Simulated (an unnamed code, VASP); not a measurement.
**SiC in VASP and in the unnamed code**

```
CELL_PARAMETERS angstrom
3.13894 0.00000 0.00000
-1.56947 2.71840 0.00000
0.00000 0.00000 4.75518
ATOMIC_POSITIONS crystal
Si 0.33333 0.66667 0.99904
Si 0.66667 0.33333 0.49904
C 0.33333 0.66667 0.38596
C 0.66667 0.33333 0.88596
```

Alike in both runs: functional LDA; k mesh 12 × 12 × 6; occupations gaussian, width 0.05 eV; no spin polarisation.

The unnamed code relaxed the structure, and its values are those at the end. VASP's run is a single point on that final structure, the one shown.

```csv
,VASP,unnamed code
version,VASP 6.6.1,unnamed code
potentials or method,"VASP PAW LDA potentials, release 64 (Si, C), cutoff 520 eV","scalar-relativistic, plane waves, PAW"
valence electrons in the cell,16,16
```

```tsv
	VASP	unnamed code	unnamed code less VASP
gap on the k mesh at the Fermi level (eV)	1.61	1.62	+0.016
least direct gap on the mesh (eV)	3.18	3.18	+0.001
pressure (GPa)	0.4	0.0	-0.41
```

LDA's correlation is that of Perdew and Zunger in VASP and of Perdew and Wang (1992) in the unnamed code. The unnamed code's warnings: stress scf threshold loose.

Run times:

|  | VASP | unnamed code |
| --- | --- | --- |
| wall time | not given | 44 s |
| run on | 1 core | 1 thread |
| processor | AMD EPYC 7R13 | Arm Neoverse N1 |
| launch command | `mpirun -np 1 vasp_std > vasp.out` | `dft run input.yaml --threads 1 --pin off --max-ram 2048MiB --backend cpu --events-out ev --progress --plain --runs-dir out` |

Each time is that of a single run on a host shared with other jobs, which can slow it. The unnamed code's time covers its whole relaxation, of 5 steps. The unnamed code was a development build.
